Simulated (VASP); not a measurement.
# Ra2BrN (R-3m) in VASP: further runs

The runs below take Ra2BrN through single point, with PBE.

Program: VASP 6.6.1. These are calculated values, not measurements. Logs are shortened: lines on timing, memory, paths and dates and some standing lists are left out, and cuts for length are marked.

## (1) The cell of the first run

It takes space group R-3m (No. 166, trigonal). The conventional cell has a = 4.462 Å, b = 4.462 Å, c = 25.497 Å, α = 90.00°, β = 90.00°, γ = 120.00°. Within 4.1 Å of Ra (site symmetry 3m) lie 3 N at 3.02 Å and 3 Br at 3.71 Å and 3 Ra at 4.08 Å. Within 5.0 Å of Br (site symmetry -3m) lie 6 Ra at 3.71 Å and 6 Br at 4.46 Å and 6 N at 4.97 Å. Within 4.0 Å of N (site symmetry -3m) lie 6 Ra at 3.02 Å.

## (2) Single point, PBE

File INCAR:

```
SYSTEM = Ra2BrN
ALGO = Normal
EDIFF = 1E-6
ENCUT = 520
GGA = PE
ISIF = 2
ISMEAR = 0
LASPH = .True.
LCHARG = .True.
LELF = .True.
LREAL = .False.
LVHAR = .True.
LWAVE = .False.
NBANDS = 24
NELM = 60
PREC = Accurate
SIGMA = 0.05
```

File KPOINTS:

```
k-points
0
Gamma
  6 6 6
  0 0 0
```

File POSCAR:

```
Ra2BrN
1.0
    2.2310147019      1.2880769387      8.4989814036
   -2.2310147019      1.2880769387      8.4989814036
    0.0000000000     -2.5761538773      8.4989814036
Ra Br N
2 1 1
Direct
    0.2286592600      0.2286592600      0.2286592600
    0.7713407400      0.7713407400      0.7713407400
    0.0000000000      0.0000000000      0.0000000000
    0.5000000000      0.5000000000      0.5000000000
```

Potentials or basis: VASP PAW PBE potentials, release 64 (Ra_sv, Br, N).

Started as:

```
cat potpaw_PBE.64/Ra_sv/POTCAR potpaw_PBE.64/Br/POTCAR potpaw_PBE.64/N/POTCAR > POTCAR
mpirun -np 1 vasp_std > vasp.out
```

OUTCAR:

```text
SYSTEM = Ra2BrN
   EDIFF = 1E-6
   ENCUT = 520
   GGA = PE
   ISIF = 2
   ISMEAR = 0
   LASPH = .True.
   LREAL = .False.
   NELM = 60
   PREC = Accurate

 ion  position               nearest neighbor table
   1  0.229  0.229  0.229-
   2  0.771  0.771  0.771-
   3  0.000  0.000  0.000-
   4  0.500  0.500  0.500-

  LATTYP: Found a trigonal (rhomboedric) cell.
 ALAT       =     8.8808363175
 COS(alpha) =     0.8737803043

  Lattice vectors:

 A1 = (   2.2310147019,   1.2880769387,   8.4989814036)
 A2 = (  -2.2310147019,   1.2880769387,   8.4989814036)
 A3 = (   0.0000000000,  -2.5761538773,   8.4989814036)

Analysis of symmetry for initial positions (statically):
=====================================================================
 Subroutine PRICEL returns:
 Original cell was already a primitive cell.

 Routine SETGRP: Setting up the symmetry group for a
 trigonal (rhombohedral) supercell.

 Subroutine GETGRP returns: Found 12 space group operations
 (whereof 12 operations were pure point group operations)
 out of a pool of 12 trial point group operations.

The static configuration has the point symmetry D_3d.

Analysis of symmetry for dynamics (positions and initial velocities):
=====================================================================
 Subroutine PRICEL returns:
 Original cell was already a primitive cell.

 Routine SETGRP: Setting up the symmetry group for a
 trigonal (rhombohedral) supercell.

 Subroutine GETGRP returns: Found 12 space group operations
 (whereof 12 operations were pure point group operations)
 out of a pool of 12 trial point group operations.

The dynamic configuration has the point symmetry D_3d.

 Subroutine INISYM returns: Found 12 space group operations
 (whereof 12 operations are pure point group operations),
 and found     1 'primitive' translations

----------------------------------------------------------------------------------------

                                     Primitive cell

  volume of cell :     146.5421

  direct lattice vectors                    reciprocal lattice vectors
     2.231014702  1.288076939  8.498981404     0.224113270  0.129391857  0.039220386
    -2.231014702  1.288076939  8.498981404    -0.224113270  0.129391857  0.039220386
     0.000000000 -2.576153877  8.498981404     0.000000000 -0.258783713  0.039220386

  length of vectors
     8.880836318  8.880836318  8.880836318     0.261738895  0.261738895  0.261738895

  position of ions in fractional coordinates (direct lattice)
     0.228659260  0.228659260  0.228659260
     0.771340740  0.771340740  0.771340740
     0.000000000  0.000000000  0.000000000
     0.500000000  0.500000000  0.500000000

  ion indices of the primitive-cell ions
   primitive index   ion index
                 1           1
                 2           2
                 3           3
                 4           4

----------------------------------------------------------------------------------------

 KPOINTS: k-points

Automatic generation of k-mesh.
 Grid dimensions read from file:
 generate k-points for:    6    6    6

 Generating k-lattice:

  Cartesian coordinates                     Fractional coordinates (reciprocal lattice)
     0.037352212  0.021565309  0.006536731     0.166666667  0.000000000  0.000000000
    -0.037352212  0.021565309  0.006536731     0.000000000  0.166666667  0.000000000
     0.000000000 -0.043130619  0.006536731     0.000000000  0.000000000  0.166666667

  Length of vectors
     0.043623149  0.043623149  0.043623149

  Shift w.r.t. Gamma in fractional coordinates (k-lattice)
     0.000000000  0.000000000  0.000000000

 Subroutine IBZKPT returns following result:
 ===========================================

 Found     32 irreducible k-points:

 Following reciprocal coordinates:
            Coordinates               Weight
  0.000000  0.000000  0.000000      1.000000
  0.166667  0.000000  0.000000      6.000000
  0.333333  0.000000 -0.000000      6.000000
  0.500000  0.000000  0.000000      3.000000
  0.166667  0.166667  0.000000      6.000000
  0.333333  0.166667  0.000000     12.000000
[... 16 lines left out ...]
  0.500000  0.500000  0.166667      6.000000
 -0.333333  0.500000  0.166667     12.000000
 [... further k-points ...]
   k-points           NKPTS =     32   k-points in BZ     NKDIM =     32   number of bands    NBANDS=     24
   number of dos      NEDOS =    301   number of ions     NIONS =      4
   total plane-waves  NPLWV = 343000
   dimension x,y,z NGX =    70 NGY =   70 NGZ =   70
   dimension x,y,z NGXF=   140 NGYF=  140 NGZF=  140
   ions per type =               2   1   1
   NGX,Y,Z   is equivalent  to a cutoff of  13.10, 13.10, 13.10 a.u.
   NGXF,Y,Z  is equivalent  to a cutoff of  26.21, 26.21, 26.21 a.u.
 SYSTEM =  Ra2BrN
   PREC   = accura    normal or accurate (medium, high low for compatibility)
   ISTART =      0    job   : 0-new  1-cont  2-samecut
   ICHARG =      2    charge: 1-file 2-atom 10-const
   ISPIN  =      1    spin polarized calculation?
   LNONCOLLINEAR =      F non collinear calculations
   LSORBIT =      F    spin-orbit coupling
   LASPH  =      T    aspherical Exc in radial PAW
   ENCUT  =  520.0 eV  38.22 Ry    6.18 a.u.  16.51 16.51 16.51*2*pi/ulx,y,z
   NELM   =     60;   NELMIN=  2; NELMDL= -5     # of ELM steps
   EDIFF  = 0.1E-05   stopping-criterion for ELM
   LREAL  =      F    real-space projection
   EDIFFG = 0.1E-04   stopping-criterion for IOM
   NSW    =      0    number of steps for IOM
   IBRION =     -1    ionic relax: 0-MD 1-quasi-New 2-CG
   NFREE  =      0    steps in history (QN), initial steepest desc. (CG)
   ISIF   =      2    stress and relaxation
   ISYM   =      2    0-nonsym 1-usesym 2-fastsym
   POTIM  = 0.5000    time-step for ionic-motion
   TEBEG  =    0.0;   TEEND  =   0.0 temperature during run
   PSTRESS=    0.0 pullay stress
   NELECT =      32.0000    total number of electrons
   NUPDOWN=      -1.0000    fix difference up-down
   EMIN   =  10.00;   EMAX   =-10.00  energy-range for DOS
[... 5 lines left out ...]
     AMIX     =   0.40;   BMIX     =  1.00
     AMIX_MAG =   1.60;   BMIX_MAG =  1.00
  volume/ion in A,a.u.               =      36.64       247.23
  Fermi-wavevector in a.u.,A,eV,Ry     =   0.985835  1.862957 13.223091  0.971870
  Thomas-Fermi vector in A             =   2.117171
   LORBIT       =      0    0 simple, 1 ext, 2 COOP (PROOUT), +10 PAW based schemes
   GGA     = PE    functional components
   LHFCALC =     F    Hartree Fock is set to
   AEXX    =    0.0000 exact exchange contribution
   IVDW    =     0    specifies the selected vdW correction
   LEPSILON=     F    determine dielectric tensor
   LRPA    =     F    only Hartree local field effects (RPA)
 non-spin polarized calculation
 Gauss-broadening in eV      SIGMA  =   0.05
  energy-cutoff  :      520.00
  volume of cell :      146.54
 maximum number of plane-waves:      3979
 NGX is ok and might be reduce to    70
   NGX = 33   NGY = 33   NGZ = 33

 number of electron      32.0000000 magnetization

 Free energy of the ion-electron system (eV)
  ---------------------------------------------------
  ext. energy  EPLUGINS =         0.00000000
  ---------------------------------------------------
  free energy    TOTEN  =       -16.62203172 eV

  energy without entropy =      -16.62203172  energy(sigma->0) =      -16.62203172

 E-fermi :   3.1407     XC(G=0):  -8.3145

 val. band max:        2.9288199175   @ k =   0.5000   0.5000   0.0000
 cond. band min:       3.3417676596   @ k =   0.0000   0.0000   0.0000
 fundamental gap:      0.4129477421
 Fermi energy:         3.1406556037

 k-point     1 :       0.0000    0.0000    0.0000
  band No.  band energies     occupation
      1     -26.5729      2.00000
      2     -26.5121      2.00000
      3     -12.5484      2.00000
      4      -9.3057      2.00000
      5      -8.1029      2.00000
      6      -8.1029      2.00000
[... 16 lines left out ...]
     23       7.5290      0.00000
     24       7.5547      0.00000

 k-point     2 :       0.1667    0.0000    0.0000
  band No.  band energies     occupation
      1     -26.5623      2.00000
      2     -26.5087      2.00000
      3     -12.5212      2.00000
      4      -9.3244      2.00000
      5      -8.3622      2.00000
      6      -8.1651      2.00000
[... 16 lines left out ...]
     23       7.4687      0.00000
     24       8.0450      0.00000

 k-point     3 :       0.3333    0.0000   -0.0000
  band No.  band energies     occupation
      1     -26.5389      2.00000
      2     -26.5042      2.00000
      3     -12.4677      2.00000
      4      -9.4040      2.00000
      5      -8.6726      2.00000
      6      -8.2720      2.00000
[... 16 lines left out ...]
     23       8.0245      0.00000
     24       8.2488      0.00000

 k-point     4 :       0.5000    0.0000    0.0000
  band No.  band energies     occupation
      1     -26.5242      2.00000
      2     -26.5049      2.00000
      3     -12.4413      2.00000
      4      -9.4860      2.00000
      5      -8.7486      2.00000
      6      -8.3207      2.00000
[... 16 lines left out ...]
     23       7.7974      0.00000
     24       9.1698      0.00000

 k-point     5 :       0.1667    0.1667    0.0000
  band No.  band energies     occupation
      1     -26.5623      2.00000
      2     -26.5088      2.00000
      3     -12.5210      2.00000
      4      -9.3302      2.00000
      5      -8.3389      2.00000
      6      -8.1670      2.00000
[... 451 lines left out ...]
 k-point    22 :      -0.1667    0.3333    0.1667
  band No.  band energies     occupation
      1     -26.5245      2.00000
      2     -26.5046      2.00000
      3     -12.4415      2.00000
      4      -9.4107      2.00000
      5      -8.7221      2.00000
      6      -8.5050      2.00000
[... 16 lines left out ...]
     23       8.1412      0.00000
     24       8.2422      0.00000

 k-point    23 :       0.5000    0.5000    0.1667
  band No.  band energies     occupation
      1     -26.5387      2.00000
      2     -26.5044      2.00000
      3     -12.4690      2.00000
      4      -9.3943      2.00000
      5      -8.6313      2.00000
      6      -8.3248      2.00000
[... 16 lines left out ...]
     23       7.7613      0.00000
     24       8.5227      0.00000

 k-point    24 :      -0.3333    0.5000    0.1667
  band No.  band energies     occupation
      1     -26.5244      2.00000
      2     -26.5047      2.00000
      3     -12.4426      2.00000
      4      -9.4139      2.00000
      5      -8.6923      2.00000
      6      -8.4754      2.00000
[... 16 lines left out ...]
     23       8.3358      0.00000
     24       8.4596      0.00000

 [... further k-points ...]
[... 5 lines left out ...]
  --------------------------------------------------------------------------------------
  -------------------------------------------------------------------------------------
  Total       -2.8230557     -2.8230557     -2.9768300      0.0000000     -0.0000000      0.0000000
  in kB      -30.8650979    -30.8650979    -32.5463469      0.0000000     -0.0000000      0.0000000
  external PRESSURE =     -31.4255142 kB  Pullay stress =       0.0000000 kB

 VOLUME and BASIS-vectors are now :
 -----------------------------------------------------------------------------
  energy-cutoff  :      520.00
  volume of cell :      146.54
      direct lattice vectors                 reciprocal lattice vectors
     2.231014702  1.288076939  8.498981404     0.224113270  0.129391857  0.039220386
    -2.231014702  1.288076939  8.498981404    -0.224113270  0.129391857  0.039220386
     0.000000000 -2.576153877  8.498981404     0.000000000 -0.258783713  0.039220386

 POSITION                                       TOTAL-FORCE (eV/Angst)
 -----------------------------------------------------------------------------------
      0.00000      0.00000      5.83011         0.000000     -0.000000     -0.284181
      0.00000      0.00000     19.66683         0.000000      0.000000      0.284181
      0.00000      0.00000      0.00000         0.000000     -0.000000     -0.000000
      0.00000      0.00000     12.74847         0.000000     -0.000000     -0.000000
 -----------------------------------------------------------------------------------
    total drift:                               -0.000000     -0.000000      0.000000

  FREE ENERGIE OF THE ION-ELECTRON SYSTEM (eV)
  ---------------------------------------------------
  free  energy   TOTEN  =       -16.6220317240 eV

  energy  without entropy=      -16.6220317240  energy(sigma->0) =      -16.62203172
```

It took 6.6 min on 1 thread of Intel Xeon 6975P-C (Granite Rapids), shared host; peak memory 0.76 GiB.

What came out:

* Free energy: -16.6220 eV
* Pressure: -3.1 GPa
* Largest force: 0.284 eV/Å
* Band gap on the k mesh: 0.41 eV (least direct gap 0.89 eV)

Forces on the atoms (eV/Å):
```
Ra   0.000  0.000 -0.284
Ra   0.000  0.000  0.284
Br   0.000  0.000  0.000
N    0.000  0.000  0.000
```

Stress tensor (GPa, compression positive):
```
-3.09  0.00  0.00
 0.00 -3.09  0.00
 0.00  0.00 -3.25
```

Levels at points of the mesh, in eV from the valence-band top:
```
           k point  band 13  band 14  band 15  band 16  band 17  band 18  band 19  band 20
(0.00, 0.00, 0.00)    -3.10    -1.11    -0.48    -0.48     0.41     2.71     3.08     3.36
(0.50, 0.00, 0.00)    -3.30    -1.04    -0.26    -0.07     1.65     2.70     3.25     4.13
(0.50, 0.50, 0.00)    -3.33    -0.79    -0.21     0.00     1.27     2.91     3.45     3.80
(0.50, 0.50, 0.50)    -3.09    -1.43    -0.52    -0.52     1.70     2.31     2.61     3.58
```

Caveat: the cell stands under tension; spin-orbit coupling is left out, which moves the levels of the heavy elements. A k mesh can miss the band edges.

## (3) Single point, PBE

This run uses another cell than the first one, of 32.71 Å³/atom.

File INCAR:

```
ALGO = Fast ; EDIFF = 1E-6
ENCUT = 520 ; GGA = PE
ISIF = 2 ; ISMEAR = 0
LASPH = True ; LCHARG = False
LREAL = False ; LWAVE = False
NBANDS = 24 ; NELM = 100
PREC = Accurate ; SIGMA = 0.05
```

File KPOINTS:

```
k-points
0
Gamma
  10 10 10
```

File POSCAR:

```
Ra2BrN
1.0
    2.1408923298      1.2360447629      8.2406127348
   -2.1408923298      1.2360447629      8.2406127348
    0.0000000000     -2.4720895258      8.2406127348
Ra Br N
2 1 1
Direct
    0.2285039849      0.2285039849      0.2285039849
    0.7714960151      0.7714960151      0.7714960151
    0.0000000000      0.0000000000      0.0000000000
    0.5000000000      0.5000000000      0.5000000000
```

Potentials or basis: VASP PAW PBE potentials, release 64 (Ra_sv, Br, N).

Started as:

```
cat potpaw_PBE.64/Ra_sv/POTCAR potpaw_PBE.64/Br/POTCAR potpaw_PBE.64/N/POTCAR > POTCAR
mpirun -np 1 vasp_std > vasp.out
```

It took 17 min on 1 thread of Intel Xeon 6975P-C (Granite Rapids), shared host; peak memory 0.88 GiB.

The run converged. Its results:

```yaml
Free_energy: -16.7909 eV
Pressure: 0.0 GPa
Largest_force: 0.004 eV/Å
Band_gap_on_the_k_mesh: 0.64 eV (least direct gap 1.09 eV)
```

Forces on the atoms (eV/Å):
```
Ra   0.000  0.000  0.004
Ra   0.000  0.000 -0.004
Br   0.000  0.000  0.000
N    0.000  0.000  0.000
```

Levels at points of the mesh, in eV from the valence-band top:
| k point | band 14 | band 15 | band 16 | band 17 | band 18 | band 19 |
| --- | --- | --- | --- | --- | --- | --- |
| (0.00, 0.00, 0.00) | -1.35 | -0.71 | -0.71 | 0.64 | 2.68 | 3.16 |
| (0.50, 0.00, 0.00) | -1.20 | -0.40 | -0.14 | 1.53 | 2.63 | 3.60 |
| (0.50, 0.50, 0.00) | -0.88 | -0.32 | 0.00 | 1.09 | 3.18 | 3.59 |
| (0.50, 0.50, 0.50) | -1.69 | -0.76 | -0.76 | 2.04 | 2.43 | 2.76 |

Caveat: spin-orbit coupling is left out, which moves the levels of the heavy elements. A k mesh can miss the band edges.
